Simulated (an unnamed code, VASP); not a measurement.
**MnIn7As8: VASP beside the unnamed code**

The input INCAR:

```
PREC     = Accurate       # precision mode
ENCUT    = 520            # plane-wave cutoff, eV
EDIFF    = 1E-6           # SCF threshold, eV
ISMEAR   = -1             # smearing method
SIGMA    = 0.02           # smearing width, eV
LREAL    = Auto         
LASPH    = True           # aspherical terms in the spheres
NELM     = 150            # most SCF steps
ALGO     = Normal         # electronic algorithm
ISIF     = 2              # what is computed and relaxed
LWAVE    = False          # write WAVECAR
LCHARG   = True           # write CHGCAR
ISPIN    = 2              # spin polarisation
MAGMOM   = 0 0 0 0 0 0 0 0 0 0 0 0 0 0 0 4.5 # initial moments
LORBIT   = 11             # projections on sites
LMAXMIX  = 4              # l up to which the mixer works
GGA      = PE             # functional
LVHAR    = True         
NBANDS   = 90             # bands
KPAR     = 2
```

KPOINTS

```
Automatic mesh
0
Gamma
  2 2 2
```

File POSCAR:

```
MnIn7As8
1.0
    0.0000000000      6.0580000000      6.0580000000
    6.0580000000      0.0000000000      6.0580000000
    6.0580000000      6.0580000000      0.0000000000
As In Mn
8 7 1
Direct
    0.3637882900      0.3728629900      0.3772378200
    0.3783733900      0.3814321900      0.8632141500
    0.3745634000      0.8674878200      0.3767259200
    0.3804815000      0.8723502200      0.8781928100
    0.8702597200      0.3828158400      0.3717652900
    0.8747866400      0.3707797800      0.8731459600
    0.8685182200      0.8769618600      0.3809711200
    0.8641047000      0.8794391700      0.8779602100
    0.9878326100      0.0081248400      0.9939113200
    0.9993366000      0.9984084200      0.4984479000
    0.9946676300      0.5035356700      0.9993175100
    0.9944066900      0.5021204900      0.5035887500
    0.4979892700      0.0034810700      0.9897081300
    0.4949920700      0.9956760400      0.5049658500
    0.5024390400      0.4988552800      0.4988685200
    0.5031331700      0.4991482300      0.0014780000
```

Input for the unnamed code:

```yaml
crystal:
  lattice:
    - [0.0, 6.058, 6.058]
    - [6.058, 0.0, 6.058]
    - [6.058, 6.058, 0.0]
  atoms:
    - { symbol: As, position: [0.36378829, 0.37286299, 0.37723782] }
    - { symbol: As, position: [0.37837339, 0.38143219, 0.86321415] }
    - { symbol: As, position: [0.3745634, 0.86748782, 0.37672592] }
    - { symbol: As, position: [0.3804815, 0.87235022, 0.87819281] }
    - { symbol: As, position: [0.87025972, 0.38281584, 0.37176529] }
    - { symbol: As, position: [0.87478664, 0.37077978, 0.87314596] }
    - { symbol: As, position: [0.86851822, 0.87696186, 0.38097112] }
    - { symbol: As, position: [0.8641047, 0.87943917, 0.87796021] }
    - { symbol: In, position: [0.98783261, 0.00812484, 0.99391132] }
    - { symbol: In, position: [0.9993366, 0.99840842, 0.4984479] }
    - { symbol: In, position: [0.99466763, 0.50353567, 0.99931751] }
    - { symbol: In, position: [0.99440669, 0.50212049, 0.50358875] }
    - { symbol: In, position: [0.49798927, 0.00348107, 0.98970813] }
    - { symbol: In, position: [0.49499207, 0.99567604, 0.50496585] }
    - { symbol: Mn, position: [0.50313317, 0.49914823, 0.001478], spin: 4.5 }
    - { symbol: In, position: [0.50243904, 0.49885528, 0.49886852] }
magnetization:
  spin_polarized: true
hamiltonian:
  xc: pbe
  pseudopotentials: { kind: paw }
basis:
  ecutwfc: 420
kpoints:
  mp_grid: { grid: [2, 2, 2] }
scf:
  occupations: { method: fermi_dirac, width: 0.02 }
  lower_state_search: "off"
output:
  forces: true
  stress: true
  write_density: true
  write_potential: true
  elf: true
  volumetric_format: npy
```

Alike in both runs: task single point; functional PBE; k mesh 2 × 2 × 2; occupations fermi-dirac, width 0.02 eV; collinear spin.

|  | VASP | unnamed code |
| --- | --- | --- |
| version | VASP 6.6.1 | unnamed code |
| potentials or method | VASP PAW PBE potentials, release 64 (As, In_d, Mn_pv) | PAW, plane waves, scalar-relativistic |
| plane-wave cutoff (eV) | 520 | 420 |
| valence electrons in the cell | 144 | 226 |

The unnamed code gave:

```
pressure (GPa)                                                : 2.8
rms of the force components (eV/Å)                            : 0.506
net moment per atom (μB)                                      : 0.24
size of the moment on the site where the two differ most (μB) : 3.88
```

Task: Estimate VASP's values.

Result: Pressure (GPa): 2.8; rms of the force components (eV/Å): 0.505; net moment per atom (μB): 0.24; size of the moment on the site where the two differ most (μB): 3.93.

Site moments also hang on the region over which each program counts them. With one functional, cell and mesh, what is left measures potentials, basis and numerics. VASP's potentials hold 144 valence electrons a cell and the unnamed code's 226, so a difference there can come from the potentials and not from the codes.

The k mesh is coarse, so the values compare programs but aren't converged.

Time and hardware:

|  | VASP | unnamed code |
| --- | --- | --- |
| wall time | not given | 33 s |
| run on | 2 cores (one MPI rank each) | 4 threads |
| processor | Intel Xeon 6975P-C (Granite Rapids) | Intel Xeon Platinum 8259CL (Skylake/Cascade Lake) |
| launch command | `mpirun -np 2 vasp_std > vasp.out` | `dft run input.yaml --threads 4 --pin off --max-ram 9216MiB --backend cpu --events-out ev --progress --plain --runs-dir out` |

Each time is that of a single run on a shared host, so it is rough. A run may also have computed things that aren't shown. The unnamed code was a development build.
